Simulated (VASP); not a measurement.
# Zn2CdTe3 (I4/mmm) in VASP: further runs

Runs on Zn2CdTe3. Level: PBE. Tasks: relaxation of cell and atoms, single point.

Program: VASP 6.6.1. These are calculated values, not measurements. Logs are shortened: lines on timing, memory, paths and dates and some standing lists are left out, and cuts for length are marked.

### 1 The cell of the first run

The structure is tetragonal, space group I4/mmm (No. 139). Conventional cell: a = 5.703 Å, b = 5.703 Å, c = 9.970 Å, α = 90.00°, β = 90.00°, γ = 90.00°. Within 2.9 Å of Zn (site symmetry 4mm) lie 1 Cd at 2.20 Å and 5 Te at 2.78 to 2.87 Å. Within 2.9 Å of Cd (site symmetry 4/mmm) lie 2 Zn at 2.20 Å. Within 3.8 Å of Te (site symmetry -4m2) lie 4 Zn at 2.87 Å and 4 Cd at 3.79 Å and 4 Te at 3.79 Å. Te (site symmetry 4/mmm) has 2 Zn at 2.78 Å and 8 Te at 3.79 Å within 3.8 Å.

The cell was generated, and may not be a known phase.

### 2 Relaxation of cell and atoms, PBE

Contents of INCAR:

```
SYSTEM = Zn2CdTe3
PREC = Accurate
ENCUT = 600
EDIFF = 1E-6
ISMEAR = 0
SIGMA = 0.1
LREAL = .FALSE.
LASPH = .TRUE.
NELM = 60
ALGO = Normal
ISIF = 3
LWAVE = .FALSE.
LCHARG = .FALSE.
GGA = PE
IBRION = 2
NSW = 90
EDIFFG = -0.04
```

Contents of KPOINTS:

```
regular mesh
0
G
  4 4 4
  0 0 0
```

Contents of POSCAR:

```
Zn2CdTe3
1.0
   -2.8516389300      2.8516389300      4.9851885000
    2.8516389300     -2.8516389300      4.9851885000
    2.8516389300      2.8516389300     -4.9851885000
Zn Cd Te
2 1 3
Direct
    0.7207786900      0.7207786900      0.0000000000
    0.2792213100      0.2792213100      0.0000000000
    0.5000000000      0.5000000000      0.0000000000
    0.7500000000      0.2500000000      0.5000000000
    0.2500000000      0.7500000000      0.5000000000
    0.0000000000      0.0000000000      0.0000000000
```

Potentials or basis: VASP PAW PBE potentials, release 64 (Zn, Cd, Te).

On the command line:

```
> cat potpaw_PBE.64/Zn/POTCAR potpaw_PBE.64/Cd/POTCAR potpaw_PBE.64/Te/POTCAR > POTCAR
> mpirun -np 1 vasp_std > vasp.out
```

OUTCAR:

```text
SYSTEM = Zn2CdTe3
   PREC = Accurate
   ENCUT = 600
   EDIFF = 1E-6
   ISMEAR = 0
   LREAL = .FALSE.
   LASPH = .TRUE.
   NELM = 60
   ISIF = 3
   GGA = PE
   IBRION = 2
   NSW = 90
   EDIFFG = -0.04

 ion  position               nearest neighbor table
   1  0.721  0.721  0.000-   3 2.20   6 2.78   5 2.87   4 2.87   4 2.87   5 2.87
   2  0.279  0.279  0.000-   3 2.20   6 2.78   5 2.87   4 2.87   5 2.87   4 2.87
   3  0.500  0.500  0.000-   1 2.20   2 2.20
   4  0.750  0.250  0.500-   2 2.87   1 2.87   2 2.87   1 2.87
   5  0.250  0.750  0.500-   2 2.87   1 2.87   2 2.87   1 2.87
   6  0.000  0.000  0.000-   1 2.78   2 2.78

  LATTYP: Found a body centered tetragonal cell.
 ALAT       =     5.7032778600
 C/A-ratio  =     1.7481836314

  Lattice vectors:

 A1 = (  -2.8516389300,   2.8516389300,   4.9851885000)
 A2 = (   2.8516389300,  -2.8516389300,   4.9851885000)
 A3 = (   2.8516389300,   2.8516389300,  -4.9851885000)

Analysis of symmetry for initial positions (statically):
=====================================================================
 Subroutine PRICEL returns:
 Original cell was already a primitive cell.

 Routine SETGRP: Setting up the symmetry group for a
 body centered tetragonal supercell.

 Subroutine GETGRP returns: Found 16 space group operations
 (whereof 16 operations were pure point group operations)
 out of a pool of 16 trial point group operations.

The static configuration has the point symmetry D_4h.

Analysis of symmetry for dynamics (positions and initial velocities):
=====================================================================
 Subroutine PRICEL returns:
 Original cell was already a primitive cell.

 Routine SETGRP: Setting up the symmetry group for a
 body centered tetragonal supercell.

 Subroutine GETGRP returns: Found 16 space group operations
 (whereof 16 operations were pure point group operations)
 out of a pool of 16 trial point group operations.

The dynamic configuration has the point symmetry D_4h.

 Subroutine INISYM returns: Found 16 space group operations
 (whereof 16 operations are pure point group operations),
 and found     1 'primitive' translations

----------------------------------------------------------------------------------------

                                     Primitive cell

  volume of cell :     162.1551

  direct lattice vectors                    reciprocal lattice vectors
    -2.851638930  2.851638930  4.985188500     0.000000000  0.175337766  0.100297110
[... 85 lines left out ...]
   NSW    =     90    number of steps for IOM
   IBRION =      2    ionic relax: 0-MD 1-quasi-New 2-CG
   NFREE  =      1    steps in history (QN), initial steepest desc. (CG)
   ISIF   =      3    stress and relaxation
   ISYM   =      2    0-nonsym 1-usesym 2-fastsym
   POTIM  = 0.5000    time-step for ionic-motion
   TEBEG  =    0.0;   TEEND  =   0.0 temperature during run
   PSTRESS=    0.0 pullay stress
   NELECT =      54.0000    total number of electrons
   NUPDOWN=      -1.0000    fix difference up-down
   EMIN   =  10.00;   EMAX   =-10.00  energy-range for DOS
   EFERMI =   0.00;   METHOD = LEGACY
   ISMEAR =     0;   SIGMA  =   0.10  broadening in eV -4-tet -1-fermi 0-gaus
   EFERMI_NEDOS =   21; number of points for ismear=-14 and -15
   IALGO  =     38    algorithm
   IMIX   =      4    mixing-type and parameters
     AMIX     =   0.40;   BMIX     =  1.00
     AMIX_MAG =   1.60;   BMIX_MAG =  1.00
  volume/ion in A,a.u.               =      27.03       182.38
  Fermi-wavevector in a.u.,A,eV,Ry     =   1.134739  2.144345 17.519296  1.287632
  Thomas-Fermi vector in A             =   2.271443
   LORBIT       =      0    0 simple, 1 ext, 2 COOP (PROOUT), +10 PAW based schemes
   GGA     = PE    functional components
   LHFCALC =     F    Hartree Fock is set to
   AEXX    =    0.0000 exact exchange contribution
   IVDW    =     0    specifies the selected vdW correction
   LEPSILON=     F    determine dielectric tensor
   LRPA    =     F    only Hartree local field effects (RPA)
 conjugate gradient relaxation of ions
 non-spin polarized calculation
 Gauss-broadening in eV      SIGMA  =   0.10
  energy-cutoff  :      600.00
  volume of cell :      162.16
 maximum number of plane-waves:      5433
 NGX is ok and might be reduce to    54

--------------------------------------- Ionic step        1  -------------------------------------------

 number of electron      53.9999999 magnetization

 Free energy of the ion-electron system (eV)
  ---------------------------------------------------
  ext. energy  EPLUGINS =         0.00000000
  ---------------------------------------------------
  free energy    TOTEN  =       -10.36736803 eV

  energy without entropy =      -10.33954208  energy(sigma->0) =      -10.35345506

------------------------ aborting loop because EDIFF is reached ----------------------------------------

  FORCE on cell =-STRESS in cart. coord.  units (eV):
  Direction    XX          YY          ZZ          XY          YZ          ZX
  --------------------------------------------------------------------------------------
  -------------------------------------------------------------------------------------
  Total       -1.2772433     -1.2772433     18.1489482      0.0000000     -0.0000000      0.0000000
  in kB      -12.6198323    -12.6198323    179.3211018      0.0000000     -0.0000000      0.0000000
  external PRESSURE =      51.3604791 kB  Pullay stress =       0.0000000 kB
[... 101 lines left out ...]
  FREE ENERGIE OF THE ION-ELECTRON SYSTEM (eV)
  ---------------------------------------------------
  free  energy   TOTEN  =       -11.7121000946 eV

  energy  without entropy=      -11.6737603339  energy(sigma->0) =      -11.69293021

[... ionic steps 4 to 7 ...]

--------------------------------------- Ionic step        8  -------------------------------------------

 number of electron      53.9999999 magnetization

------------------------ aborting loop because EDIFF is reached ----------------------------------------
[... 75 lines left out ...]
--------------------------------------- Ionic step       10  -------------------------------------------

 number of electron      53.9999988 magnetization

 Free energy of the ion-electron system (eV)
  ---------------------------------------------------
  ext. energy  EPLUGINS =         0.00000000
  ---------------------------------------------------
  free energy    TOTEN  =       -11.85055225 eV

  energy without entropy =      -11.81105370  energy(sigma->0) =      -11.83080298

 E-fermi :   3.5795     XC(G=0):  -9.3955

 val. band max:        3.5736434520   @ k =   0.2500   0.2500   0.2500
 cond. band min:       3.5911863144   @ k =  -0.2500   0.2500   0.0000
 fundamental gap:      0.0175428624
 Fermi energy:         3.5794907416

 k-point     1 :       0.0000    0.0000    0.0000
  band No.  band energies     occupation
      1      -8.5387      2.00000
      2      -6.9529      2.00000
      3      -6.5205      2.00000
      4      -4.7174      2.00000
      5      -4.4647      2.00000
      6      -4.4647      2.00000
[... 477 lines left out ...]
  FREE ENERGIE OF THE ION-ELECTRON SYSTEM (eV)
  ---------------------------------------------------
  free  energy   TOTEN  =       -11.8505522530 eV

  energy  without entropy=      -11.8110537012  energy(sigma->0) =      -11.83080298

 reached required accuracy - stopping structural energy minimisation
```

CONTCAR:

```text
Zn2CdTe3
   1.00000000000000
    -2.7744405390321751    2.7744405390321751    5.4972671483539921
     2.7744405390321751   -2.7744405390321751    5.4972671483539921
     2.7744405390321751    2.7744405390321751   -5.4972671483539921
  Zn              Cd              Te
     2     1     3
Direct
     0.7499353429240103    0.7499353429240103    0.0000000000000000
     0.2500646570759897    0.2500646570759897    1.0000000000000000
     0.5000000000000000    0.5000000000000000    0.0000000000000000
     0.7500000000000000    0.2500000000000000    0.5000000000000000
     0.2500000000000000    0.7500000000000000    0.5000000000000000
     1.0000000000000000    1.0000000000000000    0.0000000000000000

  0.00000000E+00  0.00000000E+00  0.00000000E+00
  0.00000000E+00  0.00000000E+00  0.00000000E+00
  0.00000000E+00  0.00000000E+00  0.00000000E+00
  0.00000000E+00  0.00000000E+00  0.00000000E+00
  0.00000000E+00  0.00000000E+00  0.00000000E+00
  0.00000000E+00  0.00000000E+00  0.00000000E+00
```

Run time: 7.1 min. Hardware: 1 thread of AMD EPYC 9R45 (Zen 5), shared host; peak memory 0.44 GiB.

What came out:

- Free energy: -11.8506 eV
- Relaxed volume: 28.21 Å³/atom
- Relaxed cell: a = 6.754 Å, b = 6.754 Å, c = 6.754 Å, α = 131.49°, β = 131.49°, γ = 71.03°
- Space group after relaxing (to 0.1 Å): I4/mmm (No. 139)
- Energy gained by relaxing: 247.2 meV/atom
- Ionic steps: 10
- Pressure after relaxing: -0.1 GPa
- Largest force after relaxing: 0.022 eV/Å
- Band gap on the k mesh: zero (bands 27 and 28 overlap by 1.14 eV)

Forces in eV/Å, atoms in the order of the input:
```
Zn   0.000  0.000  0.022
Zn   0.000  0.000 -0.022
Cd   0.000  0.000  0.000
Te   0.000  0.000  0.000
Te   0.000  0.000  0.000
Te   0.000  0.000  0.000
```

The path:
```tsv
step	energy change (eV)	largest force (eV/Å)	pressure (GPa)	volume (Å³)
1	0.0000	4.2252	5.14	162.16
2	-1.3242	0.3350	-2.52	182.02
3	-1.3447	0.5517	-1.84	177.62
4	-1.3474	0.4879	-2.03	178.56
5	-1.4398	0.3784	-0.36	170.12
6	-1.4468	0.3427	0.28	167.36
7	-1.4616	0.2710	0.21	167.55
8	-1.4809	0.0537	0.18	168.04
9	-1.4810	0.0295	0.16	168.09
10	-1.4832	0.0217	-0.11	169.26
```

Final structure:
```cif
data_structure
_symmetry_space_group_name_H-M 'P 1'
_symmetry_Int_Tables_number 1
_cell_length_a 6.7539
_cell_length_b 6.7539
_cell_length_c 6.7539
_cell_angle_alpha 131.491
_cell_angle_beta 131.491
_cell_angle_gamma 71.034
_cell_volume 169.26
loop_
_atom_site_label
_atom_site_type_symbol
_atom_site_fract_x
_atom_site_fract_y
_atom_site_fract_z
_atom_site_occupancy
Zn1 Zn 0.74994 0.74994 0.00000 1
Zn2 Zn 0.25006 0.25006 0.00000 1
Cd1 Cd 0.50000 0.50000 0.00000 1
Te1 Te 0.75000 0.25000 0.50000 1
Te2 Te 0.25000 0.75000 0.50000 1
Te3 Te 0.00000 0.00000 0.00000 1
```

Caveat: spin-orbit coupling is left out, which moves the levels of the heavy elements.

### 3 Single point, PBE

This run uses another cell than the first one, of 28.22 Å³/atom.

Contents of INCAR:

```
PREC = Accurate ; ENCUT = 520
EDIFF = 1E-6 ; ISMEAR = 0
SIGMA = 0.1 ; LREAL = F
LASPH = T ; NELM = 60
ALGO = Normal ; ISIF = 2
LWAVE = F ; LCHARG = F
GGA = PE ; NBANDS = 36
```

Contents of KPOINTS:

```
regular mesh
0
Gamma
  10 10 10
```

Contents of POSCAR:

```
Zn2CdTe3
1.0
   -2.7770025087      2.7770025087      5.4885413240
    2.7770025087     -2.7770025087      5.4885413240
    2.7770025087      2.7770025087     -5.4885413240
Zn Cd Te
2 1 3
Direct
    0.7505004572      0.7505004572      0.0000000000
    0.2494995428      0.2494995428      0.0000000000
    0.5000000000      0.5000000000      0.0000000000
    0.7500000000      0.2500000000      0.5000000000
    0.2500000000      0.7500000000      0.5000000000
    0.0000000000      0.0000000000      0.0000000000
```

Potentials or basis: VASP PAW PBE potentials, release 64 (Zn, Cd, Te).

On the command line:

```
> cat potpaw_PBE.64/Zn/POTCAR potpaw_PBE.64/Cd/POTCAR potpaw_PBE.64/Te/POTCAR > POTCAR
> mpirun -np 1 vasp_std > vasp.out
```

Wall time 6.1 min (1 thread of AMD EPYC 9R45 (Zen 5), shared host); peak memory 0.72 GiB.

Results (log left out):

```
Free energy            : -11.7407 eV
Pressure               : 0.0 GPa
Largest force          : 0.015 eV/Å
Band gap on the k mesh : zero (bands 27 and 28 overlap by 1.13 eV)
```

Forces on the atoms (eV/Å):
```
Zn   0.000  0.000  0.015
Zn   0.000  0.000 -0.015
Cd   0.000  0.000  0.000
Te   0.000  0.000  0.000
Te   0.000  0.000  0.000
Te   0.000  0.000  0.000
```

Levels at points of the mesh, in eV from the Fermi level:
| k point | band 23 | band 24 | band 25 | band 26 | band 27 | band 28 | band 29 | band 30 | band 31 | band 32 |
| --- | --- | --- | --- | --- | --- | --- | --- | --- | --- | --- |
| (0.00, 0.00, 0.00) | -2.10 | -1.80 | -1.80 | -1.08 | -0.78 | -0.78 | 0.37 | 1.62 | 4.65 | 4.65 |
| (0.50, 0.00, 0.00) | -2.98 | -1.60 | -0.82 | -0.47 | 0.01 | 0.47 | 1.80 | 2.39 | 3.36 | 3.70 |
| (0.50, 0.50, 0.00) | -1.38 | -1.31 | -1.21 | 0.32 | 0.35 | 0.75 | 2.72 | 3.81 | 3.85 | 4.06 |
| (0.50, 0.50, 0.50) | -1.43 | -1.31 | -1.31 | -0.67 | -0.46 | -0.46 | 0.19 | 1.65 | 4.55 | 4.77 |

Caveat: spin-orbit coupling is left out, which moves the levels of the heavy elements.
